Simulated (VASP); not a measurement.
Set up this calculation in VASP 6.6.1, as the native input.

```yaml
Task: single point
Functional: PBE
Dispersion: D3(BJ)
Potentials_or_basis: VASP PAW PBE potentials, release 64 (Pt, Te)
Cutoff: 400 eV
k_mesh: 15 × 15 × 1
Occupations: gaussian, width 0.1 eV
Spin: no spin polarisation
Dipole_correction: yes
Further_INCAR_settings: ALGO = Normal; EDIFF = 1e-06; NBANDS = 18; NELMDL = -8
```

The structure of Te2Pt lies in POSCAR:

```
Te2Pt
1.0
    3.9737191015      0.0000000000      0.0000000000
   -1.9868595508      3.4413416894      0.0000000000
    0.0000000000      0.0000000000     32.0000000000
Pt Te
1 2
Direct
    0.0000000000      0.0000000000      0.5000000000
    0.3333333333      0.6666666667      0.5440039877
    0.6666666667      0.3333333333      0.4559960123
```

One way to write it, as run:

INCAR

```
ALGO = Normal
DIPOL = 0.5 0.5 0.500
EDIFF = 1E-6
ENCUT = 400
GGA = PE
GGA_COMPAT = F
IDIPOL = 3
ISIF = 2
ISMEAR = 0
IVDW = 12
LASPH = T
LCHARG = F
LDIPOL = T
LREAL = F
LWAVE = F
NBANDS = 18
NELM = 120
NELMDL = -8
PREC = Accurate
SIGMA = 0.1
```

KPOINTS

```
k-points
0
Gamma
  15 15 1
```

Potentials or basis: VASP PAW PBE potentials, release 64 (Pt, Te).

Run with:

```bash
$ cat potpaw_PBE.64/Pt/POTCAR potpaw_PBE.64/Te/POTCAR > POTCAR
$ mpirun -np 1 vasp_std > vasp.out
```

It gave:

```yaml
Largest_force: 0.020 eV/Å
Band_gap_on_the_k_mesh: 0.68 eV (least direct gap 1.14 eV)
Dispersion_energy_per_atom: -0.346 eV
```

Caveat: spin-orbit coupling is left out, which moves the levels of the heavy elements.

It took 4.2 min on 1 thread of Intel(R) Xeon(R) Processor (Emerald Rapids), on a shared host, peak memory 0.5 GiB.
